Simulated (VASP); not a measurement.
Write the native input for VASP 6.6.1 that does the following.

* Task: single point
* Functional: PBE
* Potentials or basis: VASP PAW PBE potentials, release 64 (Cr_pv)
* Cutoff: 520 eV
* k mesh: 15 × 15 × 15
* Occupations: methfessel-paxton, width 0.1 eV
* Spin: no spin polarisation
* Dipole correction: no
* Further INCAR settings: ALGO = Normal; EDIFF = 1e-06; NBANDS = 12

The structure of Cr lies in POSCAR:

```
Cr
1.0
   -1.4243177237      1.4243177237      1.4243177237
    1.4243177237     -1.4243177237      1.4243177237
    1.4243177237      1.4243177237     -1.4243177237
Cr
1
Direct
    0.0000000000      0.0000000000      0.0000000000
```

The input as run:

INCAR

```
PREC = Accurate ; ENCUT = 520
EDIFF = 1E-6 ; ISMEAR = 1
SIGMA = 0.1 ; LREAL = False
LASPH = True ; NELM = 80
ALGO = Normal ; ISIF = 2
LWAVE = False ; LCHARG = False
GGA = PE ; NBANDS = 12
```

KPOINTS

```
Automatic mesh
0
Gamma
  15 15 15
```

Potentials or basis: VASP PAW PBE potentials, release 64 (Cr_pv).

Launch:

```console
$ cat potpaw_PBE.64/Cr_pv/POTCAR > POTCAR
$ mpirun -np 1 vasp_std > vasp.out
```

It gave:

```json
{
  "Pressure": "-0.8 GPa",
  "Band gap on the k mesh": "zero (band 6 reaches 13.29 eV, above the bottom of band 7 at 10.07 eV)"
}
```

Caveat: the run has no spin polarisation.

It took 8.1 s on 1 thread of Intel Xeon 6975P-C, on a shared host, peak memory 0.13 GiB.
